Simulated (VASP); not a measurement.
Crystal: NaPt2BrO2.

```
CELL_PARAMETERS angstrom
4.09108 0.00000 0.00000
0.00000 4.09108 0.00000
0.00000 0.00000 5.40098
ATOMIC_POSITIONS crystal
Na 0.00000 0.00000 0.00000
Pt 0.00000 0.50000 0.50000
Pt 0.50000 0.00000 0.50000
Br 0.00000 0.00000 0.50000
O 0.50000 0.50000 0.77140
O 0.50000 0.50000 0.22860
```

The cell was generated, and may not be a known phase.

```yaml
Program: VASP 6.6.1
Task: relaxation of cell and atoms
Functional: PBE
Potentials_or_basis: VASP PAW PBE potentials, release 64 (Na_pv, Pt, Br, O)
Cutoff: 600 eV
k_mesh: 3 × 3 × 2
Occupations: gaussian, width 0.15 eV
Spin: no spin polarisation
```

At the start: pressure 55.6 GPa; volume 15.07 Å³/atom.

Task: How do energy, volume and symmetry change on relaxing?

Result: Over 17 steps the energy falls by 950.5 meV/atom and the volume is 20.72 Å³/atom (+37.5 %); space group P4/mmm (No. 123, to 0.1 Å) before and after.

Step by step:
```tsv
step	energy change (eV)	largest force (eV/Å)	pressure (GPa)	volume (Å³)
1	0.0000	0.7158	55.60	90.40
2	-0.9355	0.3242	-13.56	172.43
3	-5.0838	0.8054	-3.62	122.48
4	-5.1168	0.8256	-2.39	120.53
5	-5.1276	0.8407	-1.04	118.60
6	-5.1267	0.8364	-1.48	119.20
7	-5.2144	0.8045	-0.96	117.40
8	-5.3168	0.7262	0.92	112.81
9	-5.3223	0.7464	1.58	111.53
10	-5.4066	0.6956	1.45	112.25
11	-5.5296	0.2578	2.01	114.42
12	-5.6415	0.2379	0.67	119.37
13	-5.6793	0.2497	-0.19	123.85
14	-5.6816	0.2580	-0.42	125.34
15	-5.6962	0.2194	0.63	123.63
16	-5.6966	0.2143	0.90	123.23
17	-5.7032	0.0546	0.15	124.34
```

Final structure:
```cif
data_structure
_symmetry_space_group_name_H-M 'P 1'
_symmetry_Int_Tables_number 1
_cell_length_a 4.7031
_cell_length_b 4.7031
_cell_length_c 5.6213
_cell_angle_alpha 90.000
_cell_angle_beta 90.000
_cell_angle_gamma 90.000
_cell_volume 124.34
loop_
_atom_site_label
_atom_site_type_symbol
_atom_site_fract_x
_atom_site_fract_y
_atom_site_fract_z
_atom_site_occupancy
Na1 Na 0.00000 0.00000 0.00000 1
Pt1 Pt 0.00000 0.50000 0.50000 1
Pt2 Pt 0.50000 0.00000 0.50000 1
Br1 Br 0.00000 0.00000 0.50000 1
O1 O 0.50000 0.50000 0.69013 1
O2 O 0.50000 0.50000 0.30987 1
```

Caveat: the k points lie up to 0.56 Å⁻¹ apart in the final cell, too coarse for converged energies and pressures of a metal; the volume moved by over 15 % at a fixed basis, so the end points are rough; the relaxation stopped at a loose force limit of 0.08 eV/Å, so its end isn't a converged minimum.

The PBE cell relaxation behind this (6 atoms in its input) took 5.3 min of wall time on one MPI rank of Intel Xeon 8481C. Launch command: `mpirun -np 1 vasp_std > vasp.out`. The host was shared with other jobs.
